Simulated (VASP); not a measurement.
Runs of VASP 6.6.1 on Sr. The structure is that of space group Im-3m (No. 229), or close to it. The cells are those of the table. 

```csv
level,cell,k mesh,cutoff (eV),smearing,gap on the mesh (eV),pressure (GPa)
PBE,"a = 4.200 Å, angles 109.5°, 1 atom",2 × 2 × 2,500,gaussian 0.1 eV,none,-3.7
PBE,"a = 4.362 Å, angles 109.5°, 1 atom",4 × 4 × 4,520,methfessel-paxton 0.136057 eV,none,(c)
PBE,"a = 4.200 Å, angles 109.5°, 1 atom",2 × 2 × 2,520,gaussian 0.1 eV,none,-3.7
PBE,"a = 3.780 Å, angles 109.5°, 1 atom",4 × 4 × 4,500,gaussian 0.1 eV,none,4.9
PBE+D3(BJ),"a = 4.200 Å, angles 109.5°, 1 atom",4 × 4 × 4,520,gaussian 0.1 eV,none,-1.3
PBE,"a = 4.200 Å, angles 109.5°, 1 atom",4 × 4 × 4,520,gaussian 0.1 eV,none,(a)
PBE,"a = 4.091 Å, angles 109.5°, 1 atom",4 × 4 × 4,500,methfessel-paxton 0.1 eV,none,0.0
PBE,"a = 4.200 Å, angles 109.5°, 1 atom",4 × 4 × 4,500,fermi-dirac 0.1 eV,none,-0.6
PBE,"a = 4.200 Å, angles 109.5°, 1 atom",4 × 4 × 4,520,gaussian 0.136057 eV,none,-0.7
PBE,"a = 4.200 Å, angles 109.5°, 1 atom",3 × 3 × 3,500,gaussian 0.1 eV,-,-0.1
PBE,"a = 4.200 Å, angles 109.5°, 1 atom",4 × 4 × 4,520,methfessel-paxton 0.03 eV,none,-0.9
BLYP,"a = 3.782 Å, angles 109.5°, 1 atom",2 × 2 × 2,520,fermi-dirac 0.025852 eV,none,(b)
```

Alike in all rows: task single point; potentials or basis VASP PAW PBE potentials, release 64 (Sr_sv); no spin polarisation.

Question: Fill in the values left out.

Answer: (a) -0.8; (b) -2.6; (c) -1.6.

Caveats: all runs use coarse meshes; pairwise dispersion overbinds metals, which lowers pressure and volume (some runs); the PAW data sets were made with another functional, which shifts forces and pressure a little (some runs).

A k mesh can miss the band edges, and the runs leave out spin-orbit coupling on Sr.

A gap of «none» marks levels without a gap at the run's occupations.

Wall times: PBE+D3(BJ) single point, 3.4 s; PBE single point (10 runs), 3.4 to 16 s each; BLYP single point, 12 s. They ran on one MPI rank of Intel Xeon Platinum 8488C (Sapphire Rapids). Launch command: `mpirun -np 1 vasp_std > vasp.out`. This isn't a like-for-like benchmark. The hosts were shared with other jobs.
